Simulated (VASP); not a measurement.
# SiC (F-43m) in VASP: a series of runs

Runs on SiC. Level: PBE+D3(BJ). Tasks: relaxation of cell and atoms, single point.

Program: VASP 6.6.1. These are calculated values, not measurements. Logs are shortened: lines on timing, memory, paths and dates and some standing lists are left out, and cuts for length are marked.

**1. The cell of the first run**

The structure is cubic, space group F-43m (No. 216). Conventional cell: a = 4.360 Å, b = 4.360 Å, c = 4.360 Å, α = 90.00°, β = 90.00°, γ = 90.00°. Si (site symmetry -43m) has 4 C at 1.89 Å within 2.5 Å. C (site symmetry -43m) has 4 Si at 1.89 Å within 2.5 Å.

**2. Relaxation of cell and atoms, PBE+D3(BJ)**

File INCAR:

```
SYSTEM = SiC
ALGO = Normal ; EDIFF = 1E-7
EDIFFG = -0.002 ; ENCUT = 600
GGA = PE ; GGA_COMPAT = .FALSE.
IBRION = 2 ; ISIF = 3
ISMEAR = 0 ; IVDW = 12
LASPH = .TRUE. ; LCHARG = .FALSE.
LREAL = .FALSE. ; LWAVE = .FALSE.
NELM = 120 ; NELMIN = 4
NSW = 100 ; PREC = Accurate
SIGMA = 0.02
```

File KPOINTS:

```
k-points
0
G
  10 10 10
  0 0 0
```

File POSCAR:

```
SiC
1.0
    0.0000000000      2.1800000000      2.1800000000
    2.1800000000      0.0000000000      2.1800000000
    2.1800000000      2.1800000000      0.0000000000
Si C
1 1
Direct
    0.0000000000      0.0000000000      0.0000000000
    0.2500000000      0.2500000000      0.2500000000
```

Potentials or basis: VASP PAW PBE potentials, release 64 (Si, C).

Command:

```bash
cat potpaw_PBE.64/Si/POTCAR potpaw_PBE.64/C/POTCAR > POTCAR
mpirun -np 1 vasp_std > vasp.out
```

OUTCAR:

```text
SYSTEM = SiC
   EDIFF = 1E-7
   EDIFFG = -0.002
   ENCUT = 600
   GGA = PE
   IBRION = 2
   ISIF = 3
   ISMEAR = 0
   IVDW = 12
   LASPH = .TRUE.
   LREAL = .FALSE.
   NELM = 120
   NELMIN = 4
   NSW = 100
   PREC = Accurate
 IVDW          = 12

 ion  position               nearest neighbor table
   1  0.000  0.000  0.000-   2 1.89   2 1.89   2 1.89   2 1.89
   2  0.250  0.250  0.250-   1 1.89   1 1.89   1 1.89   1 1.89

  LATTYP: Found a face centered cubic cell.
 ALAT       =     4.3600000000

  Lattice vectors:

 A1 = (   0.0000000000,   2.1800000000,   2.1800000000)
 A2 = (   2.1800000000,   0.0000000000,   2.1800000000)
 A3 = (   2.1800000000,   2.1800000000,   0.0000000000)

Analysis of symmetry for initial positions (statically):
=====================================================================
 Subroutine PRICEL returns:
 Original cell was already a primitive cell.

 Routine SETGRP: Setting up the symmetry group for a
 face centered cubic supercell.

 Subroutine GETGRP returns: Found 24 space group operations
 (whereof 24 operations were pure point group operations)
 out of a pool of 48 trial point group operations.

The static configuration has the point symmetry T_d .

Analysis of symmetry for dynamics (positions and initial velocities):
=====================================================================
 Subroutine PRICEL returns:
 Original cell was already a primitive cell.

 Routine SETGRP: Setting up the symmetry group for a
 face centered cubic supercell.

 Subroutine GETGRP returns: Found 24 space group operations
 (whereof 24 operations were pure point group operations)
 out of a pool of 48 trial point group operations.

The dynamic configuration has the point symmetry T_d .

 Subroutine INISYM returns: Found 24 space group operations
 (whereof 24 operations are pure point group operations),
 and found     1 'primitive' translations

----------------------------------------------------------------------------------------

                                     Primitive cell

  volume of cell :      20.7205

  direct lattice vectors                    reciprocal lattice vectors
     0.000000000  2.180000000  2.180000000    -0.229357798  0.229357798  0.229357798
     2.180000000  0.000000000  2.180000000     0.229357798 -0.229357798  0.229357798
     2.180000000  2.180000000  0.000000000     0.229357798  0.229357798 -0.229357798

  length of vectors
     3.082985566  3.082985566  3.082985566     0.397259360  0.397259360  0.397259360

  position of ions in fractional coordinates (direct lattice)
     0.000000000  0.000000000  0.000000000
     0.250000000  0.250000000  0.250000000

  ion indices of the primitive-cell ions
[... 67 lines left out ...]
   ISTART =      0    job   : 0-new  1-cont  2-samecut
   ICHARG =      2    charge: 1-file 2-atom 10-const
   ISPIN  =      1    spin polarized calculation?
   LNONCOLLINEAR =      F non collinear calculations
   LSORBIT =      F    spin-orbit coupling
   LASPH  =      T    aspherical Exc in radial PAW
   ENCUT  =  600.0 eV  44.10 Ry    6.64 a.u.   6.16  6.16  6.16*2*pi/ulx,y,z
   NELM   =    120;   NELMIN=  4; NELMDL= -5     # of ELM steps
   EDIFF  = 0.1E-06   stopping-criterion for ELM
   LREAL  =      F    real-space projection
   EDIFFG = -.2E-02   stopping-criterion for IOM
   NSW    =    100    number of steps for IOM
   IBRION =      2    ionic relax: 0-MD 1-quasi-New 2-CG
   NFREE  =      1    steps in history (QN), initial steepest desc. (CG)
   ISIF   =      3    stress and relaxation
   ISYM   =      2    0-nonsym 1-usesym 2-fastsym
   POTIM  = 0.5000    time-step for ionic-motion
   TEBEG  =    0.0;   TEEND  =   0.0 temperature during run
   PSTRESS=    0.0 pullay stress
   NELECT =       8.0000    total number of electrons
   NUPDOWN=      -1.0000    fix difference up-down
   EMIN   =  10.00;   EMAX   =-10.00  energy-range for DOS
   EFERMI =   0.00;   METHOD = LEGACY
   ISMEAR =     0;   SIGMA  =   0.02  broadening in eV -4-tet -1-fermi 0-gaus
   EFERMI_NEDOS =   21; number of points for ismear=-14 and -15
   IALGO  =     38    algorithm
   IMIX   =      4    mixing-type and parameters
     AMIX     =   0.40;   BMIX     =  1.00
     AMIX_MAG =   1.60;   BMIX_MAG =  1.00
  volume/ion in A,a.u.               =      10.36        69.91
  Fermi-wavevector in a.u.,A,eV,Ry     =   1.192079  2.252702 19.334588  1.421052
  Thomas-Fermi vector in A             =   2.328126
   LORBIT       =      0    0 simple, 1 ext, 2 COOP (PROOUT), +10 PAW based schemes
   GGA     = PE    functional components
   LHFCALC =     F    Hartree Fock is set to
   AEXX    =    0.0000 exact exchange contribution
   IVDW    =    12    specifies the selected vdW correction
   LEPSILON=     F    determine dielectric tensor
   LRPA    =     F    only Hartree local field effects (RPA)
 conjugate gradient relaxation of ions
 non-spin polarized calculation
 Gauss-broadening in eV      SIGMA  =   0.02
  energy-cutoff  :      600.00
  volume of cell :       20.72
 maximum number of plane-waves:       701
 NGX is ok and might be reduce to    28

--------------------------------------- Ionic step        1  -------------------------------------------

 number of electron       8.0000000 magnetization

 Free energy of the ion-electron system (eV)
  ---------------------------------------------------
  ext. energy  EPLUGINS =         0.00000000
  ---------------------------------------------------
  free energy    TOTEN  =       -15.05966023 eV

  energy without entropy =      -15.05966023  energy(sigma->0) =      -15.05966023

------------------------ aborting loop because EDIFF is reached ----------------------------------------

 Edisp (eV)   -0.60140

 E8    (eV) :    -0.2260
[... 71 lines left out ...]
--------------------------------------- Ionic step        3  -------------------------------------------

 number of electron       8.0000000 magnetization

 Free energy of the ion-electron system (eV)
  ---------------------------------------------------
  ext. energy  EPLUGINS =         0.00000000
  ---------------------------------------------------
  free energy    TOTEN  =       -15.05545043 eV

  energy without entropy =      -15.05545043  energy(sigma->0) =      -15.05545043

 E-fermi :   8.2917     XC(G=0): -11.3883

 val. band max:        8.1890600972   @ k =   0.0000   0.0000   0.0000
 cond. band min:       9.5396132247   @ k =   0.5000   0.5000   0.0000
 fundamental gap:      1.3505531275
 Fermi energy:         8.2916892612

 k-point     1 :       0.0000    0.0000    0.0000
  band No.  band energies     occupation
      1      -7.2719      2.00000
      2       8.1891      2.00000
      3       8.1891      2.00000
      4       8.1891      2.00000
      5      14.5090      0.00000
      6      15.5486      0.00000
      7      15.5486      0.00000
      8      15.5486      0.00000
[... 243 lines left out ...]
 k-point    24 :       0.4000    0.3000    0.0000
  band No.  band energies     occupation
      1      -4.1114      2.00000
      2       2.6010      2.00000
      3       5.0235      2.00000
      4       5.5532      2.00000
      5      11.0650      0.00000
      6      13.8451      0.00000
      7      19.8907      0.00000
      8      20.1916      0.00000

 [... further k-points ...]

------------------------ aborting loop because EDIFF is reached ----------------------------------------

 Edisp (eV)   -0.60668

 E8    (eV) :    -0.2280
[... 25 lines left out ...]
  FREE ENERGIE OF THE ION-ELECTRON SYSTEM (eV)
  ---------------------------------------------------
  free  energy   TOTEN  =       -15.6621312453 eV

  energy  without entropy=      -15.6621312453  energy(sigma->0) =      -15.66213125

 reached required accuracy - stopping structural energy minimisation
```

CONTCAR:

```text
SiC
   1.00000000000000
    -0.0000000000000000    2.1736575895391974    2.1736575895391974
     2.1736575895391974    0.0000000000000000    2.1736575895391974
     2.1736575895391974    2.1736575895391974   -0.0000000000000000
  Si              C
     1     1
Direct
     0.0000000000000000    0.0000000000000000    0.0000000000000000
     0.2500000000000000    0.2500000000000000    0.2500000000000000

  0.00000000E+00  0.00000000E+00  0.00000000E+00
  0.00000000E+00  0.00000000E+00  0.00000000E+00
```

Run time: 23 s. Hardware: 1 thread of Intel Xeon (Emerald Rapids), shared host; peak memory 0.16 GiB.

What came out:

| Property | Result |
| --- | --- |
| Free energy | -15.6621 eV |
| Relaxed volume | 10.27 Å³/atom |
| Relaxed cell | a = 3.074 Å, b = 3.074 Å, c = 3.074 Å, α = 60.00°, β = 60.00°, γ = 60.00° |
| Space group after relaxing (to 0.1 Å) | F-43m (No. 216) |
| Energy gained by relaxing | 0.5 meV/atom |
| Ionic steps | 3 |
| Pressure after relaxing | 0.0 GPa |
| Band gap on the k mesh | 1.35 eV (least direct gap 4.55 eV) |
| Dispersion energy per atom | -0.303 eV |

The path:
```
step  energy change (eV)  largest force (eV/Å)  pressure (GPa)  volume (Å³)
   1              0.0000                0.0000           -1.89        20.72
   2              0.0001                0.0000            2.03        20.36
   3             -0.0011                0.0000            0.01        20.54
```

Final structure:
```
Si C
1.0
     0.00000    2.17366    2.17366
     2.17366    0.00000    2.17366
     2.17366    2.17366    0.00000
Si C
1 1
Direct
  0.00000 0.00000 0.00000
  0.25000 0.25000 0.25000
```

**3. Single point, PBE+D3(BJ)**

This run uses another cell than the first one, of 10.28 Å³/atom.

File INCAR:

```
  PREC = Accurate
  ENCUT = 600
  EDIFF = 1E-6
  ISMEAR = 0
  SIGMA = 0.02
  LREAL = F
  LASPH = T
  NELM = 120
  ALGO = Normal
  ISIF = 2
  LWAVE = F
  LCHARG = T
  GGA = PE
  IVDW = 12
  LELF = T
  LVHAR = T
  NBANDS = 11
  GGA_COMPAT = F
```

File KPOINTS:

```
regular mesh
0
Gamma
  12 12 12
```

File POSCAR:

```
SiC
1.0
    0.0000000000      2.1743829995      2.1743829995
    2.1743829995      0.0000000000      2.1743829995
    2.1743829995      2.1743829995      0.0000000000
Si C
1 1
Direct
    0.0000000000      0.0000000000      0.0000000000
    0.2500000000      0.2500000000      0.2500000000
```

Potentials or basis: VASP PAW PBE potentials, release 64 (Si, C).

Command:

```bash
cat potpaw_PBE.64/Si/POTCAR potpaw_PBE.64/C/POTCAR > POTCAR
mpirun -np 1 vasp_std > vasp.out
```

Run time: 13 s. Hardware: 1 thread of Intel Xeon 8481C, shared host; peak memory 0.17 GiB.

It converged, with:

| Item | Value |
| --- | --- |
| Free energy | -15.6621 eV |
| Pressure | -0.2 GPa |
| Band gap on the k mesh | 1.35 eV (least direct gap 4.55 eV) |
| Dispersion energy per atom | -0.303 eV |

Levels at points of the mesh, in eV from the valence-band top:
```csv
k point,band 2,band 3,band 4,band 5,band 6,band 7
"(0.00, 0.00, 0.00)",0.00,0.00,0.00,6.31,7.35,7.35
"(0.50, 0.00, 0.00)",-8.57,-1.05,-1.05,5.49,7.25,7.25
"(0.50, 0.50, 0.00)",-7.81,-3.20,-3.20,1.35,4.35,14.11
```

A k mesh can miss the band edges.
